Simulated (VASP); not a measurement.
A run of VASP 6.6.1 is set up as follows.

Contents of INCAR:

```
SYSTEM = La2O3
ALGO = Normal ; EDIFF = 1E-6
ENCUT = 520 ; GGA = PS
ISIF = 2 ; ISMEAR = 0
LASPH = .True. ; LCHARG = .False.
LREAL = .False. ; LWAVE = .False.
NBANDS = 28 ; NELM = 100
PREC = Accurate ; SIGMA = 0.01
```

Contents of KPOINTS:

```
k-points
0
Gamma
  3 3 6
  0 0 0
```

File POSCAR:

```
La2O3
1.0
    6.1914066564      0.0000000000      0.0000000000
   -3.0957033282      5.3619154496      0.0000000000
    0.0000000000      0.0000000000      3.2347416507
La O
2 3
Direct
    0.3333333333      0.6666666667      0.5000000000
    0.6666666667      0.3333333333      0.5000000000
    0.4999697807      0.4999697807      0.0000000000
    0.0000000000      0.5000302193      0.0000000000
    0.5000302193      0.0000000000      0.0000000000
```

Potentials or basis: VASP PAW PBE potentials, release 64 (La, O).

Command:

```bash
$ cat potpaw_PBE.64/La/POTCAR potpaw_PBE.64/O/POTCAR > POTCAR
$ mpirun -np 1 vasp_std > vasp.out
```

(1) Estimate the band gap on the k mesh.

(2) Estimate the pressure.

## Answers

(1) 1.19 eV (least direct gap 1.86 eV).

(2) 3.8 GPa.

Caveat: the cell stands under pressure; the PAW data sets were made with another functional, which shifts forces and pressure a little; spin-orbit coupling is left out, which moves the levels of the heavy elements.

The PBEsol single point behind this (5 atoms in its input) needed 22 s of wall time on one MPI rank of Intel Xeon 6975P-C (Granite Rapids). The host was shared with other jobs, which can slow a run.
